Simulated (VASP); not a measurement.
# ZrC (Fm-3m) in VASP: single point with PBE

Aim: the single point of ZrC with PBE.

Program: VASP 6.6.1. These are calculated values, not measurements. Logs are shortened: lines on timing, memory, paths and dates and some standing lists are left out, and cuts for length are marked.

### Step 1. The cell of the first run

The structure is cubic, space group Fm-3m (No. 225). The conventional cell has a = 4.709 Å, b = 4.709 Å, c = 4.709 Å, α = 90.00°, β = 90.00°, γ = 90.00°. Within 3.1 Å of Zr (site symmetry m-3m) lie 6 C at 2.35 Å. C (site symmetry m-3m) has 6 Zr at 2.35 Å within 3.1 Å.

### Step 2. Single point, PBE

The input, INCAR:

```
PREC = Accurate
ENCUT = 600
EDIFF = 1E-6
ISMEAR = 0
SIGMA = 0.1
LREAL = F
LASPH = T
NELM = 120
ALGO = Normal
ISIF = 2
LWAVE = F
LCHARG = T
GGA = PE
LELF = T
LVHAR = T
NBANDS = 15
GGA_COMPAT = F
```

The input, KPOINTS:

```
regular mesh
0
Gamma
  16 16 16
```

The input, POSCAR:

```
ZrC
1.0
    0.0000000000      2.3543100125      2.3543100125
    2.3543100125      0.0000000000      2.3543100125
    2.3543100125      2.3543100125      0.0000000000
Zr C
1 1
Direct
    0.5000000000      0.5000000000      0.5000000000
    0.0000000000      0.0000000000      0.0000000000
```

Potentials or basis: VASP PAW PBE potentials, release 64 (Zr_sv, C).

Command:

```
cat potpaw_PBE.64/Zr_sv/POTCAR potpaw_PBE.64/C/POTCAR > POTCAR
mpirun -np 1 vasp_std > vasp.out
```

OUTCAR:

```text
PREC = Accurate
   ENCUT = 600
   EDIFF = 1E-6
   ISMEAR = 0
   LREAL = F
   LASPH = T
   NELM = 120
   ISIF = 2
   GGA = PE

 ion  position               nearest neighbor table
   1  0.500  0.500  0.500-   2 2.35   2 2.35   2 2.35   2 2.35   2 2.35   2 2.35
   2  0.000  0.000  0.000-   1 2.35   1 2.35   1 2.35   1 2.35   1 2.35   1 2.35

  LATTYP: Found a face centered cubic cell.
 ALAT       =     4.7086200250

  Lattice vectors:

 A1 = (   0.0000000000,   2.3543100125,   2.3543100125)
 A2 = (   2.3543100125,   0.0000000000,   2.3543100125)
 A3 = (   2.3543100125,   2.3543100125,   0.0000000000)

Analysis of symmetry for initial positions (statically):
=====================================================================
 Subroutine PRICEL returns:
 Original cell was already a primitive cell.

 Routine SETGRP: Setting up the symmetry group for a
 face centered cubic supercell.

 Subroutine GETGRP returns: Found 48 space group operations
 (whereof 48 operations were pure point group operations)
 out of a pool of 48 trial point group operations.

The static configuration has the point symmetry O_h .

Analysis of symmetry for dynamics (positions and initial velocities):
=====================================================================
 Subroutine PRICEL returns:
 Original cell was already a primitive cell.

 Routine SETGRP: Setting up the symmetry group for a
 face centered cubic supercell.

 Subroutine GETGRP returns: Found 48 space group operations
 (whereof 48 operations were pure point group operations)
 out of a pool of 48 trial point group operations.

The dynamic configuration has the point symmetry O_h .

 Subroutine INISYM returns: Found 48 space group operations
 (whereof 48 operations are pure point group operations),
 and found     1 'primitive' translations

----------------------------------------------------------------------------------------

                                     Primitive cell

  volume of cell :      26.0988

  direct lattice vectors                    reciprocal lattice vectors
     0.000000000  2.354310013  2.354310013    -0.212376449  0.212376449  0.212376449
     2.354310013  0.000000000  2.354310013     0.212376449 -0.212376449  0.212376449
     2.354310013  2.354310013  0.000000000     0.212376449  0.212376449 -0.212376449

  length of vectors
     3.329497150  3.329497150  3.329497150     0.367846800  0.367846800  0.367846800

  position of ions in fractional coordinates (direct lattice)
     0.500000000  0.500000000  0.500000000
     0.000000000  0.000000000  0.000000000

  ion indices of the primitive-cell ions
   primitive index   ion index
                 1           1
                 2           2

----------------------------------------------------------------------------------------

 KPOINTS: regular mesh

Automatic generation of k-mesh.
 Grid dimensions read from file:
 generate k-points for:   16   16   16

 Generating k-lattice:

  Cartesian coordinates                     Fractional coordinates (reciprocal lattice)
    -0.013273528  0.013273528  0.013273528     0.062500000  0.000000000  0.000000000
     0.013273528 -0.013273528  0.013273528     0.000000000  0.062500000  0.000000000
     0.013273528  0.013273528 -0.013273528     0.000000000  0.000000000  0.062500000

  Length of vectors
     0.022990425  0.022990425  0.022990425

  Shift w.r.t. Gamma in fractional coordinates (k-lattice)
     0.000000000  0.000000000  0.000000000

 Subroutine IBZKPT returns following result:
 ===========================================

 Found    145 irreducible k-points:

 Following reciprocal coordinates:
            Coordinates               Weight
  0.000000  0.000000  0.000000      1.000000
  0.062500  0.000000  0.000000      8.000000
  0.125000  0.000000  0.000000      8.000000
  0.187500  0.000000  0.000000      8.000000
  0.250000  0.000000  0.000000      8.000000
  0.312500  0.000000  0.000000      8.000000
[... 16 lines left out ...]
 -0.125000  0.062500  0.000000     24.000000
 -0.062500  0.062500  0.000000     12.000000
 [... further k-points ...]
   k-points           NKPTS =    145   k-points in BZ     NKDIM =    145   number of bands    NBANDS=     15
   number of dos      NEDOS =    301   number of ions     NIONS =      2
   total plane-waves  NPLWV =  21952
   dimension x,y,z NGX =    28 NGY =   28 NGZ =   28
   dimension x,y,z NGXF=    56 NGYF=   56 NGZF=   56
   ions per type =               1   1
   NGX,Y,Z   is equivalent  to a cutoff of  13.98, 13.98, 13.98 a.u.
   NGXF,Y,Z  is equivalent  to a cutoff of  27.96, 27.96, 27.96 a.u.
 SYSTEM =  unknown system
   PREC   = accura    normal or accurate (medium, high low for compatibility)
   ISTART =      0    job   : 0-new  1-cont  2-samecut
   ICHARG =      2    charge: 1-file 2-atom 10-const
   ISPIN  =      1    spin polarized calculation?
   LNONCOLLINEAR =      F non collinear calculations
   LSORBIT =      F    spin-orbit coupling
   LASPH  =      T    aspherical Exc in radial PAW
   ENCUT  =  600.0 eV  44.10 Ry    6.64 a.u.   6.65  6.65  6.65*2*pi/ulx,y,z
   NELM   =    120;   NELMIN=  2; NELMDL= -5     # of ELM steps
   EDIFF  = 0.1E-05   stopping-criterion for ELM
   LREAL  =      F    real-space projection
   EDIFFG = 0.1E-04   stopping-criterion for IOM
   NSW    =      0    number of steps for IOM
   IBRION =     -1    ionic relax: 0-MD 1-quasi-New 2-CG
   NFREE  =      0    steps in history (QN), initial steepest desc. (CG)
   ISIF   =      2    stress and relaxation
   ISYM   =      2    0-nonsym 1-usesym 2-fastsym
   POTIM  = 0.5000    time-step for ionic-motion
   TEBEG  =    0.0;   TEEND  =   0.0 temperature during run
   PSTRESS=    0.0 pullay stress
   NELECT =      16.0000    total number of electrons
   NUPDOWN=      -1.0000    fix difference up-down
   EMIN   =  10.00;   EMAX   =-10.00  energy-range for DOS
   EFERMI =   0.00;   METHOD = LEGACY
   ISMEAR =     0;   SIGMA  =   0.10  broadening in eV -4-tet -1-fermi 0-gaus
   EFERMI_NEDOS =   21; number of points for ismear=-14 and -15
   IALGO  =     38    algorithm
   IMIX   =      4    mixing-type and parameters
     AMIX     =   0.40;   BMIX     =  1.00
     AMIX_MAG =   1.60;   BMIX_MAG =  1.00
  volume/ion in A,a.u.               =      13.05        88.06
  Fermi-wavevector in a.u.,A,eV,Ry     =   1.390725  2.628089 26.315236  1.934115
  Thomas-Fermi vector in A             =   2.514632
   LORBIT       =      0    0 simple, 1 ext, 2 COOP (PROOUT), +10 PAW based schemes
   GGA     = PE    functional components
   LHFCALC =     F    Hartree Fock is set to
   AEXX    =    0.0000 exact exchange contribution
   IVDW    =     0    specifies the selected vdW correction
   LEPSILON=     F    determine dielectric tensor
   LRPA    =     F    only Hartree local field effects (RPA)
 non-spin polarized calculation
 Gauss-broadening in eV      SIGMA  =   0.10
  energy-cutoff  :      600.00
  volume of cell :       26.10
 maximum number of plane-waves:       893
   NGX = 13   NGY = 13   NGZ = 13

 number of electron      16.0000000 magnetization

 Free energy of the ion-electron system (eV)
  ---------------------------------------------------
  ext. energy  EPLUGINS =         0.00000000
  ---------------------------------------------------
  free energy    TOTEN  =       -19.46309413 eV

  energy without entropy =      -19.46115700  energy(sigma->0) =      -19.46212556

 E-fermi :   9.5415     XC(G=0): -12.1074

 val. band max:        9.5333413750   @ k =   0.3125   0.2500   0.0000
 cond. band min:       9.5436946737   @ k =   0.4375   0.4375   0.0000
 fundamental gap:      0.0103532987
 Fermi energy:         9.5415316340

 k-point     1 :       0.0000    0.0000    0.0000
  band No.  band energies     occupation
      1     -38.5732      2.00000
      2     -16.2874      2.00000
      3     -16.2874      2.00000
      4     -16.2874      2.00000
      5      -1.7361      2.00000
      6      10.4855      0.00000
      7      10.4855      0.00000
      8      10.4855      0.00000
      9      10.6447      0.00000
     10      10.6447      0.00000
     11      10.6447      0.00000
     12      12.3497      0.00000
     13      12.3497      0.00000
     14      16.8003      0.00000
     15      20.0072      0.00000

 k-point     2 :       0.0625    0.0000    0.0000
  band No.  band energies     occupation
      1     -38.5695      2.00000
      2     -16.3218      2.00000
      3     -16.2904      2.00000
      4     -16.2904      2.00000
      5      -1.6478      2.00000
      6       9.7466      0.00373
      7       9.9452      0.00000
      8       9.9452      0.00000
      9      10.8571      0.00000
     10      10.8571      0.00000
     11      11.1791      0.00000
     12      12.8608      0.00000
     13      12.8608      0.00000
     14      16.9954      0.00000
     15      20.2506      0.00000

 k-point     3 :       0.1250    0.0000    0.0000
  band No.  band energies     occupation
      1     -38.5589      2.00000
      2     -16.4184      2.00000
      3     -16.2989      2.00000
      4     -16.2989      2.00000
      5      -1.3917      2.00000
      6       8.7982      2.00000
      7       9.1694      2.00000
      8       9.1694      2.00000
      9      11.1433      0.00000
     10      11.1433      0.00000
     11      11.6015      0.00000
     12      13.8900      0.00000
     13      13.8900      0.00000
     14      17.5014      0.00000
     15      20.9197      0.00000

 k-point     4 :       0.1875    0.0000    0.0000
  band No.  band energies     occupation
      1     -38.5429      2.00000
      2     -16.5597      2.00000
      3     -16.3116      2.00000
      4     -16.3116      2.00000
      5      -0.9928      2.00000
      6       7.8005      2.00000
      7       8.4342      2.00000
      8       8.4342      2.00000
      9      11.5622      0.00000
     10      11.5622      0.00000
     11      11.9455      0.00000
     12      15.0715      0.00000
     13      15.0715      0.00000
     14      18.1209      0.00000
     15      21.8186      0.00000
[... 307 lines left out ...]
 k-point    22 :      -0.1875    0.0625    0.0000
  band No.  band energies     occupation
      1     -38.5341      2.00000
      2     -16.6183      2.00000
      3     -16.3496      2.00000
      4     -16.3052      2.00000
      5      -0.7803      2.00000
      6       7.3373      2.00000
      7       7.9983      2.00000
      8       8.3461      2.00000
      9      11.4589      0.00000
     10      11.9437      0.00000
     11      12.4633      0.00000
     12      14.7785      0.00000
     13      16.1667      0.00000
     14      18.4656      0.00000
     15      22.2528      0.00000

 k-point    23 :      -0.1250    0.0625    0.0000
  band No.  band energies     occupation
      1     -38.5511      2.00000
      2     -16.4743      2.00000
      3     -16.3299      2.00000
      4     -16.2943      2.00000
      5      -1.2061      2.00000
      6       8.2753      2.00000
      7       8.6517      2.00000
      8       8.9517      2.00000
      9      11.0386      0.00000
     10      11.6866      0.00000
     11      11.9571      0.00000
     12      13.7144      0.00000
     13      14.9610      0.00000
     14      17.8797      0.00000
     15      21.3850      0.00000

 k-point    24 :      -0.0625    0.0625    0.0000
  band No.  band energies     occupation
      1     -38.5635      2.00000
      2     -16.3691      2.00000
      3     -16.3091      2.00000
      4     -16.2890      2.00000
      5      -1.5051      2.00000
      6       9.1635      2.00000
      7       9.3760      1.98078
      8       9.5211      1.22755
      9      10.7868      0.00000
     10      11.4046      0.00000
     11      11.4879      0.00000
     12      12.9694      0.00000
     13      13.8215      0.00000
     14      17.3089      0.00000
     15      20.6356      0.00000

 [... further k-points ...]

------------------------ aborting loop because EDIFF is reached ----------------------------------------

  FORCE on cell =-STRESS in cart. coord.  units (eV):
  Direction    XX          YY          ZZ          XY          YZ          ZX
  --------------------------------------------------------------------------------------
  -------------------------------------------------------------------------------------
  Total        0.0273408      0.0273408      0.0273408     -0.0000000     -0.0000000      0.0000000
  in kB        1.6784199      1.6784199      1.6784199     -0.0000000     -0.0000000      0.0000000
  external PRESSURE =       1.6784199 kB  Pullay stress =       0.0000000 kB

 VOLUME and BASIS-vectors are now :
 -----------------------------------------------------------------------------
  energy-cutoff  :      600.00
  volume of cell :       26.10
      direct lattice vectors                 reciprocal lattice vectors
     0.000000000  2.354310013  2.354310013    -0.212376449  0.212376449  0.212376449
     2.354310013  0.000000000  2.354310013     0.212376449 -0.212376449  0.212376449
     2.354310013  2.354310013  0.000000000     0.212376449  0.212376449 -0.212376449

 POSITION                                       TOTAL-FORCE (eV/Angst)
 -----------------------------------------------------------------------------------
      2.35431      2.35431      2.35431         0.000000      0.000000      0.000000
      0.00000      0.00000      0.00000         0.000000      0.000000      0.000000
 -----------------------------------------------------------------------------------
    total drift:                                0.000000      0.000000      0.000000

  FREE ENERGIE OF THE ION-ELECTRON SYSTEM (eV)
  ---------------------------------------------------
  free  energy   TOTEN  =       -19.4630941298 eV

  energy  without entropy=      -19.4611569981  energy(sigma->0) =      -19.46212556
```

Wall time 2.1 min (1 thread of Intel Xeon 8481C, shared host); peak memory 0.21 GiB.

Results:

```yaml
Free_energy: -19.4631 eV
Pressure: 0.2 GPa
Band_gap_on_the_k_mesh: zero (bands 8 and 9 overlap by 1.30 eV)
```
